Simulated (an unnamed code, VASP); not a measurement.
## Two plane-wave programs on TiOsC4N4

```xyz
10
Lattice="5.8188 0.0000 0.0000 0.0000 5.8188 0.0000 0.0000 0.0000 5.8188" Properties=species:S:1:pos:R:3 pbc="T T T"
Ti    2.9094    2.9094    2.9094
Os    0.0000    0.0000    0.0000
C     1.1026    1.1026    1.1026
C     1.1026    4.7163    4.7163
C     4.7163    1.1026    4.7163
C     4.7163    4.7163    1.1026
N     1.7985    1.7985    1.7985
N     1.7985    4.0204    4.0204
N     4.0204    1.7985    4.0204
N     4.0204    4.0204    1.7985
```

Alike in both runs: functional PBE; k mesh 4 × 4 × 4; occupations gaussian, width 0.1 eV; collinear spin.

The unnamed code relaxed the structure, and its values are those at the end. VASP's run is a single point on that final structure, the one shown.

|  | VASP | unnamed code |
| --- | --- | --- |
| version | VASP 6.6.1 | unnamed code |
| potentials or method | VASP PAW PBE potentials, release 64 (Ti_sv, Os, C, N) | scalar-relativistic, plane waves, PAW |
| plane-wave cutoff (eV) | 520 | 420 |
| valence electrons in the cell | 56 | 64 |

```csv
,VASP,unnamed code,unnamed code less VASP
gap on the k mesh at the Fermi level (eV),none,none,-
pressure (GPa),0.4,-0.1,-0.50
rms of the force components (eV/Å),0.078,0.009,-0.0691
net moment per atom (μB),0.01,0.00,-0.005
```

A gap of «none» marks a metal or a gap that the smearing closes. VASP's potentials hold 56 valence electrons a cell and the unnamed code's 64, so a difference there can come from the potentials and not from the codes. The unnamed code's warnings: seeded moment not kept.

Spin-orbit coupling is off throughout. Noted on VASP's run: the standard files for N, O and F lose accuracy on very short bonds.

How long it took:

|  | unnamed code | VASP |
| --- | --- | --- |
| wall time | 77 s | not given |
| run on | 1 thread | 1 core |
| processor | Intel Xeon 6975P-C (Granite Rapids) | AMD EPYC 9R45 (Zen 5) |
| launch command | `dft run input.yaml --threads 1 --pin off --max-ram 2560MiB --backend cpu --events-out ev --progress --plain --runs-dir out` | `mpirun -np 1 vasp_std > vasp.out` |

Each run was timed once on a host shared with other jobs, which can slow it. The unnamed code's time covers its whole relaxation, of 5 steps. The unnamed code was a development build.
